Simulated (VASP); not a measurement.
A run of VASP 6.6.1 is set up as follows.

File INCAR:

```
SYSTEM = LiLaCdAs2
PREC = Accurate ; ENCUT = 750
EDIFF = 1E-6 ; ISMEAR = 0
SIGMA = 0.2 ; LREAL = .False.
LASPH = .True. ; NELM = 200
ALGO = Normal ; ISIF = 2
LWAVE = .False. ; LCHARG = .False.
GGA = PE ; NBANDS = 26
GGA_COMPAT = .False. ; LMAXMIX = 6
```

The input KPOINTS:

```
regular mesh
0
Gamma
  4 4 3
  0 0 0
```

File POSCAR:

```
LiLaCdAs2
1.0
    4.4328240665     -0.0000000030      0.0000000000
   -2.2164120307      3.8389382536      0.0000000000
    0.0000000000      0.0000000000      7.1370907929
Li La Cd As
1 1 1 2
Direct
    0.6666666667      0.3333333333      0.6306906344
    0.3333333333      0.6666666667     -0.0101315638
    0.0000000000      0.0000000000      0.3811032903
    0.0000000000      0.0000000000      0.7585083686
    0.6666666667      0.3333333333      0.2398303006
```

Potentials or basis: VASP PAW PBE potentials, release 64 (Li_sv, La, Cd, As).

Command:

```console
$ cat potpaw_PBE.64/Li_sv/POTCAR potpaw_PBE.64/La/POTCAR potpaw_PBE.64/Cd/POTCAR potpaw_PBE.64/As/POTCAR > POTCAR
$ mpirun -np 1 vasp_std > vasp.out
```

(1) Predict the band gap on the k mesh.

(2) Predict the largest force.

Answers

(1) 0.91 eV.

(2) 0.098 eV/Å.

Caveat: spin-orbit coupling is left out, which moves the levels of the heavy elements.

The PBE single point behind this (5 atoms in its input) took 60 s on one MPI rank of Intel Xeon 8481C. The host was shared, so the time is rough.
